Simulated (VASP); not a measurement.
Here is a VASP 6.6.1 calculation.

INCAR

```
SYSTEM = MnSb
PREC = Accurate
ENCUT = 520
EDIFF = 1E-6
ISMEAR = -1
SIGMA = 0.1
LREAL = .FALSE.
LASPH = .TRUE.
NELM = 150
ALGO = Normal
ISIF = 2
LWAVE = .FALSE.
LCHARG = .FALSE.
ISPIN = 2
MAGMOM = 4 4 0 0
LORBIT = 11
LMAXMIX = 4
GGA = PS
NBANDS = 30
```

The input KPOINTS:

```
Automatic mesh
0
G
  9 9 6
  0 0 0
```

Contents of POSCAR:

```
MnSb
1.0
    4.0796474258      0.0000000000      0.0000000000
   -2.0398237129      3.5330783093      0.0000000000
    0.0000000000      0.0000000000      5.6820149690
Mn Sb
2 2
Direct
    0.0000000000      0.0000000000      0.0000000000
    0.0000000000      0.0000000000      0.5000000000
    0.3333333333      0.6666666667      0.2500000000
    0.6666666667      0.3333333333      0.7500000000
```

Potentials or basis: VASP PAW PBE potentials, release 64 (Mn_pv, Sb).

Command:

```console
$ cat potpaw_PBE.64/Mn_pv/POTCAR potpaw_PBE.64/Sb/POTCAR > POTCAR
$ mpirun -np 1 vasp_std > vasp.out
```

(1) Estimate the site moments.

(2) Predict the net moment.

Answers

(1) Mn +3.21; Sb -0.12 μB.

(2) 6.35 μB per cell.

Caveat: the cell stands under tension.

Cost: the PBEsol single point behind this (4 atoms in its input) took 3.9 min of wall time on one MPI rank of Intel Xeon 8481C. The host was shared with other jobs.
